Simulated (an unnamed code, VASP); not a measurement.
## One calculation of CsRb2, two programs

```
Cs Rb
1.0
     0.00000    5.04823    5.04823
     5.04823    0.00000    5.04823
     5.04823    5.04823    0.00000
Cs Rb
2 4
Cartesian
  0.0000 0.0000 0.0000
  2.5241 2.5241 2.5241
  6.3103 6.3103 6.3103
  6.3103 3.7862 3.7862
  3.7862 3.7862 6.3103
  3.7862 6.3103 3.7862
```

Alike in both runs: task relaxation of cell and atoms; functional PBE; k mesh 4 × 4 × 4; occupations gaussian, width 0.1 eV; no spin polarisation.

|  | VASP | unnamed code |
| --- | --- | --- |
| version | VASP 6.6.1 | unnamed code |
| potentials or method | VASP PAW PBE potentials, release 64 (Cs_sv, Rb_sv), cutoff 600 eV | scalar-relativistic, plane waves, PAW |
| valence electrons in the cell | 54 | 54 |

```csv
,VASP,unnamed code,unnamed code less VASP
"gap on the k mesh at the Fermi level, each at its own relaxed structure (eV)",none,none,-
relaxed volume (Å³/atom),100.88,92.44,-8.438
relaxed length of the cell vector where the two differ most in proportion (Å),9.495,9.222,-0.2725
```

A gap of «none» marks a metal or a gap that the smearing closes. One of these differences is far larger than is usual between the two programs; its cause wasn't traced.

Spin-orbit coupling is off throughout. Noted on VASP's run: the volume moved by over 15 %.

Time and hardware:

|  | VASP | unnamed code |
| --- | --- | --- |
| wall time | not given | 23 s |
| run on | 1 core | 1 thread |
| processor | AMD EPYC 9R45 (Zen 5) | Intel Xeon 6975P-C (Granite Rapids) |
| launch command | `mpirun -np 1 vasp_std > vasp.out` | `dft run input.yaml --threads 1 --pin off --max-ram 2560MiB --backend cpu --events-out ev --progress --plain --runs-dir out` |

Each run was timed once on a shared host, so it is rough. The unnamed code's time covers its whole relaxation, of 8 steps. The unnamed code was a development build.
